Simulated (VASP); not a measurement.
# K2S (Fm-3m) in VASP: notebook

The runs below take K2S through single point, with PBEsol, PBE.

All numbers are computed with VASP 6.6.1; they aren't measurements. Logs are shortened: lines on timing, memory, paths and dates and some standing lists are left out, and cuts for length are marked.

## 1. The cell of the first run

Symmetry: Fm-3m, No. 225, cubic system. The conventional cell has a = 7.405 Å, b = 7.405 Å, c = 7.405 Å, α = 90.00°, β = 90.00°, γ = 90.00°. K (site symmetry -43m) has 4 S at 3.21 Å and 6 K at 3.70 Å within 4.2 Å. S (site symmetry m-3m) has 8 K at 3.21 Å within 4.2 Å.

## 2. Single point, PBEsol

INCAR

```
SYSTEM = K2S
PREC = Accurate ; ENCUT = 500
EDIFF = 1E-6 ; ISMEAR = 0
SIGMA = 0.01 ; LREAL = .False.
LASPH = .True. ; NELM = 120
ALGO = Normal ; ISIF = 2
LWAVE = .False. ; LCHARG = .False.
GGA = PS ; NBANDS = 19
GGA_COMPAT = .False.
```

KPOINTS

```
regular mesh
0
Gamma
  4 4 4
  0 0 0
```

POSCAR

```
K2S
1.0
    0.0000000000      3.7027187002      3.7027187002
    3.7027187002      0.0000000000      3.7027187002
    3.7027187002      3.7027187002      0.0000000000
K S
2 1
Direct
    0.2500000000      0.2500000000      0.2500000000
    0.7500000000      0.7500000000      0.7500000000
    0.0000000000      0.0000000000      0.0000000000
```

Potentials or basis: VASP PAW PBE potentials, release 64 (K_sv, S).

On the command line:

```
$ cat potpaw_PBE.64/K_sv/POTCAR potpaw_PBE.64/S/POTCAR > POTCAR
$ mpirun -np 1 vasp_std > vasp.out
```

OUTCAR:

```text
SYSTEM = K2S
   PREC = Accurate
   ENCUT = 500
   EDIFF = 1E-6
   ISMEAR = 0
   LREAL = .False.
   LASPH = .True.
   NELM = 120
   ISIF = 2
   GGA = PS

 ion  position               nearest neighbor table
   1  0.250  0.250  0.250-   3 3.21   3 3.21   3 3.21   3 3.21   2 3.70   2 3.70   2 3.70   2 3.70
                             2 3.70   2 3.70
   2  0.750  0.750  0.750-   3 3.21   3 3.21   3 3.21   3 3.21   1 3.70   1 3.70   1 3.70   1 3.70
                             1 3.70   1 3.70
   3  0.000  0.000  0.000-   2 3.21   2 3.21   2 3.21   1 3.21   2 3.21   1 3.21   1 3.21   1 3.21

  LATTYP: Found a face centered cubic cell.
 ALAT       =     7.4054374004

  Lattice vectors:

 A1 = (   0.0000000000,   3.7027187002,   3.7027187002)
 A2 = (   3.7027187002,   0.0000000000,   3.7027187002)
 A3 = (   3.7027187002,   3.7027187002,   0.0000000000)

Analysis of symmetry for initial positions (statically):
=====================================================================
 Subroutine PRICEL returns:
 Original cell was already a primitive cell.

 Routine SETGRP: Setting up the symmetry group for a
 face centered cubic supercell.

 Subroutine GETGRP returns: Found 48 space group operations
 (whereof 48 operations were pure point group operations)
 out of a pool of 48 trial point group operations.

The static configuration has the point symmetry O_h .

Analysis of symmetry for dynamics (positions and initial velocities):
=====================================================================
 Subroutine PRICEL returns:
 Original cell was already a primitive cell.

 Routine SETGRP: Setting up the symmetry group for a
 face centered cubic supercell.

 Subroutine GETGRP returns: Found 48 space group operations
 (whereof 48 operations were pure point group operations)
 out of a pool of 48 trial point group operations.

The dynamic configuration has the point symmetry O_h .

 Subroutine INISYM returns: Found 48 space group operations
 (whereof 48 operations are pure point group operations),
 and found     1 'primitive' translations

----------------------------------------------------------------------------------------

                                     Primitive cell

  volume of cell :     101.5295

  direct lattice vectors                    reciprocal lattice vectors
[... 69 lines left out ...]
   LASPH  =      T    aspherical Exc in radial PAW
   ENCUT  =  500.0 eV  36.75 Ry    6.06 a.u.   9.55  9.55  9.55*2*pi/ulx,y,z
   NELM   =    120;   NELMIN=  2; NELMDL= -5     # of ELM steps
   EDIFF  = 0.1E-05   stopping-criterion for ELM
   LREAL  =      F    real-space projection
   EDIFFG = 0.1E-04   stopping-criterion for IOM
   NSW    =      0    number of steps for IOM
   IBRION =     -1    ionic relax: 0-MD 1-quasi-New 2-CG
   NFREE  =      0    steps in history (QN), initial steepest desc. (CG)
   ISIF   =      2    stress and relaxation
   ISYM   =      2    0-nonsym 1-usesym 2-fastsym
   POTIM  = 0.5000    time-step for ionic-motion
   TEBEG  =    0.0;   TEEND  =   0.0 temperature during run
   PSTRESS=    0.0 pullay stress
   NELECT =      24.0000    total number of electrons
   NUPDOWN=      -1.0000    fix difference up-down
   EMIN   =  10.00;   EMAX   =-10.00  energy-range for DOS
   EFERMI =   0.00;   METHOD = LEGACY
   ISMEAR =     0;   SIGMA  =   0.01  broadening in eV -4-tet -1-fermi 0-gaus
   EFERMI_NEDOS =   21; number of points for ismear=-14 and -15
   IALGO  =     38    algorithm
   IMIX   =      4    mixing-type and parameters
     AMIX     =   0.40;   BMIX     =  1.00
     AMIX_MAG =   1.60;   BMIX_MAG =  1.00
  volume/ion in A,a.u.               =      33.84       228.38
  Fermi-wavevector in a.u.,A,eV,Ry     =   1.012235  1.912846 13.940787  1.024619
  Thomas-Fermi vector in A             =   2.145332
   LORBIT       =      0    0 simple, 1 ext, 2 COOP (PROOUT), +10 PAW based schemes
   GGA     = PS    functional components
   LHFCALC =     F    Hartree Fock is set to
   AEXX    =    0.0000 exact exchange contribution
   IVDW    =     0    specifies the selected vdW correction
   LEPSILON=     F    determine dielectric tensor
   LRPA    =     F    only Hartree local field effects (RPA)
 non-spin polarized calculation
 Gauss-broadening in eV      SIGMA  =   0.01
  energy-cutoff  :      500.00
  volume of cell :      101.53
 maximum number of plane-waves:      2637
 NGX is ok and might be reduce to    40
   NGX = 19   NGY = 19   NGZ = 19

 number of electron      23.9999996 magnetization

 Free energy of the ion-electron system (eV)
  ---------------------------------------------------
  ext. energy  EPLUGINS =         0.00000000
  ---------------------------------------------------
  free energy    TOTEN  =        -9.85990884 eV

  energy without entropy =       -9.85990884  energy(sigma->0) =       -9.85990884

 E-fermi :  -0.3582     XC(G=0):  -7.5005

 val. band max:       -0.4494614150   @ k =   0.5000   0.5000   0.0000
 cond. band min:       1.8282621401   @ k =   0.0000   0.0000   0.0000
 fundamental gap:      2.2777235551
 Fermi energy:        -0.3582206902

 k-point     1 :       0.0000    0.0000    0.0000
  band No.  band energies     occupation
      1     -29.4814      2.00000
      2     -29.3967      2.00000
      3     -13.1438      2.00000
      4     -13.1438      2.00000
      5     -13.1438      2.00000
      6     -12.9002      2.00000
[... 153 lines left out ...]
      6     -13.0385      2.00000
[... 11 lines left out ...]
     18       6.8046      0.00000
     19       7.3176      0.00000

------------------------ aborting loop because EDIFF is reached ----------------------------------------

  FORCE on cell =-STRESS in cart. coord.  units (eV):
  Direction    XX          YY          ZZ          XY          YZ          ZX
  --------------------------------------------------------------------------------------
  -------------------------------------------------------------------------------------
  Total       -0.3101561     -0.3101561     -0.3101561     -0.0000000      0.0000000     -0.0000000
  in kB       -4.8943926     -4.8943926     -4.8943926     -0.0000000      0.0000000     -0.0000000
  external PRESSURE =      -4.8943926 kB  Pullay stress =       0.0000000 kB

 VOLUME and BASIS-vectors are now :
 -----------------------------------------------------------------------------
  energy-cutoff  :      500.00
  volume of cell :      101.53
      direct lattice vectors                 reciprocal lattice vectors
     0.000000000  3.702718700  3.702718700    -0.135035913  0.135035913  0.135035913
     3.702718700  0.000000000  3.702718700     0.135035913 -0.135035913  0.135035913
     3.702718700  3.702718700  0.000000000     0.135035913  0.135035913 -0.135035913

 POSITION                                       TOTAL-FORCE (eV/Angst)
 -----------------------------------------------------------------------------------
      1.85136      1.85136      1.85136        -0.000000     -0.000000     -0.000000
      5.55408      5.55408      5.55408         0.000000      0.000000      0.000000
      0.00000      0.00000      0.00000         0.000000      0.000000      0.000000
 -----------------------------------------------------------------------------------
    total drift:                               -0.000000     -0.000000      0.000000

  FREE ENERGIE OF THE ION-ELECTRON SYSTEM (eV)
  ---------------------------------------------------
  free  energy   TOTEN  =        -9.8599088401 eV

  energy  without entropy=       -9.8599088401  energy(sigma->0) =       -9.85990884
```

OSZICAR:

```text
N       E                     dE             d eps       ncg     rms          rms(c)
DAV:   1     0.156862708289E+03    0.15686E+03   -0.10669E+04   304   0.105E+03
DAV:   2     0.172416262843E+01   -0.15514E+03   -0.15151E+03   342   0.297E+02
DAV:   3    -0.108933430300E+02   -0.12618E+02   -0.12570E+02   541   0.690E+01
DAV:   4    -0.111903228268E+02   -0.29698E+00   -0.29682E+00   437   0.991E+00
DAV:   5    -0.111998623308E+02   -0.95395E-02   -0.95390E-02   485   0.124E+00    0.512E+00
DAV:   6    -0.993572981104E+01    0.12641E+01   -0.35003E+00   393   0.729E+00    0.472E+00
DAV:   7    -0.985423408394E+01    0.81496E-01   -0.83545E-01   397   0.303E+00    0.337E+00
DAV:   8    -0.987351362861E+01   -0.19280E-01   -0.26524E-01   348   0.203E+00    0.119E+00
DAV:   9    -0.985580448518E+01    0.17709E-01   -0.88819E-02   373   0.874E-01    0.540E-01
DAV:  10    -0.986164895916E+01   -0.58445E-02   -0.12701E-02   334   0.432E-01    0.239E-01
DAV:  11    -0.985973430615E+01    0.19147E-02   -0.85429E-03   370   0.279E-01    0.130E-01
DAV:  12    -0.985981866472E+01   -0.84359E-04   -0.17345E-03   353   0.124E-01    0.129E-01
DAV:  13    -0.985990747951E+01   -0.88815E-04   -0.47887E-04   334   0.727E-02    0.298E-02
DAV:  14    -0.985990801674E+01   -0.53723E-06   -0.28629E-05   309   0.199E-02    0.821E-03
DAV:  15    -0.985990884014E+01   -0.82341E-06   -0.27145E-06   354   0.638E-03
   1 F= -.98599088E+01 E0= -.98599088E+01  d E =-.370600E-39
```

stdout:

```text
POSCAR found type information on POSCAR K S
 POSCAR found :  2 types and       3 ions
 scaLAPACK will be used
 -----------------------------------------------------------------------------
|                                                                             |
|                                                                             |
|     You enforced a specific xc type in the INCAR file but a different       |
|     I HOPE YOU KNOW WHAT YOU ARE DOING!                                     |
|                                                                             |
 -----------------------------------------------------------------------------

 LDA part: xc-table for (Slater+PW92), standard interpolation
 POSCAR, INCAR and KPOINTS ok, starting setup
 FFT: planning ... GRIDC
 FFT: planning ... GRID_SOFT
 FFT: planning ... GRID
 WAVECAR not read
 entering main loop
```

Wall time 35 s (1 thread of AMD EPYC 7R43 (Zen 3), shared host); peak memory 0.19 GiB.

What came out:

* Free energy: -9.8599 eV
* Pressure: -0.5 GPa
* Band gap on the k mesh: 2.28 eV (least direct gap 2.48 eV)

Levels at points of the mesh, in eV from the valence-band top:
```tsv
k point	band 9	band 10	band 11	band 12	band 13	band 14	band 15	band 16
(0.00, 0.00, 0.00)	-9.59	-0.20	-0.20	-0.20	2.28	5.41	5.41	7.45
(0.50, 0.00, 0.00)	-9.38	-0.64	-0.07	-0.07	4.63	4.94	5.76	5.76
(0.50, 0.50, 0.00)	-9.33	-0.76	0.00	0.00	3.42	5.22	6.55	6.57
```

Caveat: the PAW data sets were made with another functional, which shifts forces and pressure a little.

## 3. Single point, PBE

INCAR

```
PREC = Accurate
ENCUT = 500
EDIFF = 1E-6
ISMEAR = 0
SIGMA = 0.01
LREAL = F
LASPH = T
NELM = 120
ALGO = Normal
ISIF = 2
LWAVE = F
LCHARG = T
GGA = PE
LELF = T
LVHAR = T
NBANDS = 19
GGA_COMPAT = F
```

KPOINTS

```
Automatic mesh
0
Gamma
  6 6 6
```

POSCAR is that of step 2.

Potentials or basis: VASP PAW PBE potentials, release 64 (K_sv, S).

On the command line:

```
$ cat potpaw_PBE.64/K_sv/POTCAR potpaw_PBE.64/S/POTCAR > POTCAR
$ mpirun -np 1 vasp_std > vasp.out
```

It took 59 s on 1 thread of AMD EPYC 7R43 (Zen 3), shared host; peak memory 0.19 GiB.

It converged, with:

| Item | Value |
| --- | --- |
| Free energy | -9.4166 eV |
| Pressure | 0.5 GPa |
| Band gap on the k mesh | 2.38 eV (least direct gap 2.57 eV) |

Levels at points of the mesh, in eV from the valence-band top:
| k point | band 9 | band 10 | band 11 | band 12 | band 13 | band 14 | band 15 | band 16 |
| --- | --- | --- | --- | --- | --- | --- | --- | --- |
| (0.00, 0.00, 0.00) | -9.61 | -0.19 | -0.19 | -0.19 | 2.38 | 5.46 | 5.46 | 7.47 |
| (0.50, 0.00, 0.00) | -9.42 | -0.62 | -0.07 | -0.07 | 4.72 | 5.02 | 5.82 | 5.82 |
| (0.50, 0.50, 0.00) | -9.37 | -0.74 | 0.00 | 0.00 | 3.51 | 5.29 | 6.59 | 6.62 |
